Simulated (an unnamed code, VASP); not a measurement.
BeSi3Hg2 in VASP and in the unnamed code

Contents of INCAR:

```
PREC = Accurate
ENCUT = 600
EDIFF = 1E-6
ISMEAR = 0
SIGMA = 0.1
LREAL = F
LASPH = T
NELM = 60
ALGO = Normal
ISIF = 3
LWAVE = F
LCHARG = F
GGA = PE
IBRION = 2
NSW = 90
EDIFFG = -0.04
```

The input KPOINTS:

```
regular mesh
0
Gamma
  6 6 6
```

POSCAR

```
BeSi3Hg2
1.0
    5.7564301925      0.0000000000      0.0000000000
   -2.8782150962      4.9852147817      0.0000000000
    0.0000000000      0.0000000000      3.5051932808
Be Si Hg
1 3 2
Direct
    0.0000000000      0.0000000000      0.0000000000
    0.5000000000      0.0000000000      0.5000000000
    0.5000000000      0.5000000000      0.5000000000
    0.0000000000      0.5000000000      0.5000000000
    0.3333333333      0.6666666667      0.0000000000
    0.6666666667      0.3333333333      0.0000000000
```

Input for the unnamed code:

```yaml
crystal:
  lattice:
    - [5.7564301925, 0.0, 0.0]
    - [-2.8782150962, 4.9852147817, 0.0]
    - [0.0, 0.0, 3.5051932808]
  atoms:
    - { symbol: Be, position: [0.0, 0.0, 0.0] }
    - { symbol: Si, position: [0.5, 0.0, 0.5] }
    - { symbol: Si, position: [0.5, 0.5, 0.5] }
    - { symbol: Si, position: [0.0, 0.5, 0.5] }
    - { symbol: Hg, position: [0.3333333333, 0.6666666667, 0.0] }
    - { symbol: Hg, position: [0.6666666667, 0.3333333333, 0.0] }
basis:
  ecutwfc: 420
kpoints:
  mp_grid: { grid: [6, 6, 6] }
hamiltonian:
  xc: pbe
scf:
  occupations: { method: gaussian, width: 0.1 }
  lower_state_search: "off"
output:
  forces: true
  stress: true
  eigenvalues: true
relax:
  adjacent_minimum: "off"
  f_tol: 0.04
  max_steps: 70
  cell: { stress_tol: 0.4 }
```

Alike in both runs: task relaxation of cell and atoms; functional PBE; k mesh 6 × 6 × 6; occupations gaussian, width 0.1 eV; no spin polarisation.

|  | VASP | unnamed code |
| --- | --- | --- |
| version | VASP 6.6.1 | unnamed code |
| potentials or method | VASP PAW PBE potentials, release 64 (Be, Si, Hg), cutoff 600 eV | scalar-relativistic, plane waves, PAW |
| valence electrons in the cell | 38 | 54 |

VASP gave:

```
gap on the k mesh at the Fermi level, each at its own relaxed structure (eV) : none
relaxed volume (Å³/atom)                                                     : 19.84
relaxed length of the cell vector where the two differ most in proportion (Å)              : 5.871
```

Task: Which values does the unnamed code return?

Result: gap on the k mesh at the Fermi level, each at its own relaxed structure (eV): none; relaxed volume (Å³/atom): 20.81; relaxed length of the cell vector where the two differ most in proportion (Å): 6.295.

A gap of «none» marks a metal or a gap that the smearing closes. One of these differences is far larger than is usual between the two programs; its cause wasn't traced. VASP's potentials hold 38 valence electrons a cell and the unnamed code's 54, so a difference there can come from the potentials and not from the codes.

Neither program's run includes spin-orbit coupling. Noted on VASP's run: the volume moved by over 15 %.

Run times:

- unnamed code: 171 s of wall time on 1 thread of an Arm Neoverse V1, started by `dft run input.yaml --threads 1 --pin off --max-ram 2560MiB --backend cpu --events-out ev --progress --plain --runs-dir out`.

Each run was timed once on a shared host, so it is rough. The unnamed code's time covers its whole relaxation, of 29 steps. The unnamed code was a development build.
